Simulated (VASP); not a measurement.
Set up this calculation in VASP 6.6.1, as the native input.

```yaml
Task: single point
Functional: LDA
Potentials_or_basis: VASP PAW LDA potentials, release 64 (Y_sv, C)
Cutoff: 520 eV
k_mesh: 6 × 6 × 6
Occupations: gaussian, width 0.1 eV
Spin: collinear spin
Starting_moments: "[0.0, 0.0, 1.0] μB"
Dipole_correction: no
Further_INCAR_settings: ALGO = Normal; EDIFF = 1e-06; NBANDS = 24
```

The structure of Y2C lies in POSCAR:

```
Y2C
1.0
    1.8124192369      1.0464007343      5.9880000000
   -1.8124192369      1.0464007343      5.9880000000
    0.0000000000     -2.0928014686      5.9880000000
Y C
2 1
Direct
    0.2579300000      0.2579300000      0.2579300000
    0.7420700000      0.7420700000      0.7420700000
    0.0000000000      0.0000000000      0.0000000000
```

The input as run:

INCAR

```
PREC = Accurate
ENCUT = 520
EDIFF = 1E-6
ISMEAR = 0
SIGMA = 0.1
LREAL = False
LASPH = True
NELM = 150
ALGO = Normal
ISIF = 2
LWAVE = False
LCHARG = False
ISPIN = 2
MAGMOM = 0 0 1
LORBIT = 11
LMAXMIX = 4
GGA = CA
NBANDS = 24
```

KPOINTS

```
Automatic mesh
0
Gamma
  6 6 6
```

Potentials or basis: VASP PAW LDA potentials, release 64 (Y_sv, C).

Run with:

```bash
$ cat potpaw_LDA.64/Y_sv/POTCAR potpaw_LDA.64/C/POTCAR > POTCAR
$ mpirun -np 1 vasp_std > vasp.out
```

Results of the run:

```json
{
 "Pressure": "-5.0 GPa",
 "Largest force": "0.645 eV/Å",
 "Band gap on the k mesh": "zero (filled and empty bands overlap)",
 "Net moment": "0.01 μB per cell",
 "Valence electrons inside the program's atomic spheres": "Y 9.69; C 2.29"
}
```

Caveat: the cell stands under tension.

Wall time 6.3 min on 1 thread of Intel Xeon 8259CL, with other jobs on the host, peak memory 0.34 GiB.
